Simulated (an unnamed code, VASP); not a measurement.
## Two plane-wave programs on HfB2

```xyz
3
Lattice="3.1133 0.0117 0.0272 -1.5465 2.7532 -0.0135 0.0301 0.0001 3.4456" Properties=species:S:1:pos:R:3 pbc="T T T"
Hf   -0.0159    0.1054    0.0737
B    -0.0221    1.8919    1.6961
B     1.6081    0.8530    1.6352
```

Alike in both runs: task single point; functional r2SCAN; k mesh 7 × 7 × 6; occupations fermi-dirac, width 0.1 eV; no spin polarisation.

|  | VASP | unnamed code |
| --- | --- | --- |
| version | VASP 6.6.1 | unnamed code |
| potentials or method | VASP PAW PBE potentials, release 64 (Hf_pv, B), cutoff 520 eV | plane waves, PAW |
| valence electrons in the cell | 16 | 32 |

```tsv
	VASP	unnamed code	unnamed code less VASP
pressure (GPa)	5.0	5.5	+0.45
traceless stress, the component that is largest in VASP (GPa)	-9.48	-9.41	+0.069
rms of the force components (eV/Å)	1.494	1.489	-0.0056
```

VASP's potentials were made for PBE, not for r2SCAN. Atom by atom the forces differ by 0.009 eV/Å (rms over components). VASP's potentials hold 16 valence electrons a cell and the unnamed code's 32, so a difference there can come from the potentials and not from the codes. The unnamed code's warnings: stress scf threshold loose.

Spin-orbit coupling is off throughout.
